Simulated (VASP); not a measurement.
## RbTl2N: single point with PBE

RbTl2N:

```
CELL_PARAMETERS angstrom
4.37439 0.00000 0.00000
0.00000 5.73034 2.99630
0.00000 -5.73034 2.99630
ATOMIC_POSITIONS crystal
Rb 0.50000 0.14696 0.14696
Tl 0.00000 0.42633 0.77358
Tl 0.00000 0.77358 0.42633
N 0.00000 0.46702 0.46702
```

The cell was generated, and may not be a known phase.

```
Program             : VASP 6.6.1
Task                : single point
Functional          : PBE
Potentials or basis : VASP PAW PBE potentials, release 64 (Rb_sv, Tl_d, N)
Cutoff              : 600 eV
k mesh              : 3 × 3 × 3
Occupations         : gaussian, width 0.15 eV
Spin                : no spin polarisation
```

The pressure is 0.0 GPa and the largest force is 0.018 eV/Å. The band gap on the k mesh is 0.61 eV (least direct gap 0.64 eV).

Forces in eV/Å, atoms in the order of the input:
```
Rb   0.000  0.000 -0.005
Tl   0.000  0.018  0.001
Tl   0.000 -0.018  0.001
N    0.000  0.000  0.003
```

Stress tensor (GPa, compression positive):
```
-0.02  0.00  0.00
 0.00  0.11  0.00
 0.00  0.00  0.05
```

Levels at points of the mesh, in eV from the valence-band top:
| k point | band 16 | band 17 | band 18 | band 19 | band 20 | band 21 | band 22 | band 23 | band 24 | band 25 |
| --- | --- | --- | --- | --- | --- | --- | --- | --- | --- | --- |
| (0.00, 0.00, 0.00) | -5.52 | -5.27 | -1.09 | -0.60 | -0.56 | 1.14 | 2.66 | 3.81 | 4.46 | 4.63 |

Run time: 59 s on 1 thread of Intel Xeon 8481C (shared host), peak memory 0.33 GiB.

Caveat: the k points lie up to 0.48 Å⁻¹ apart; spin-orbit coupling is left out, which moves the levels of the heavy elements. A k mesh can miss the band edges.
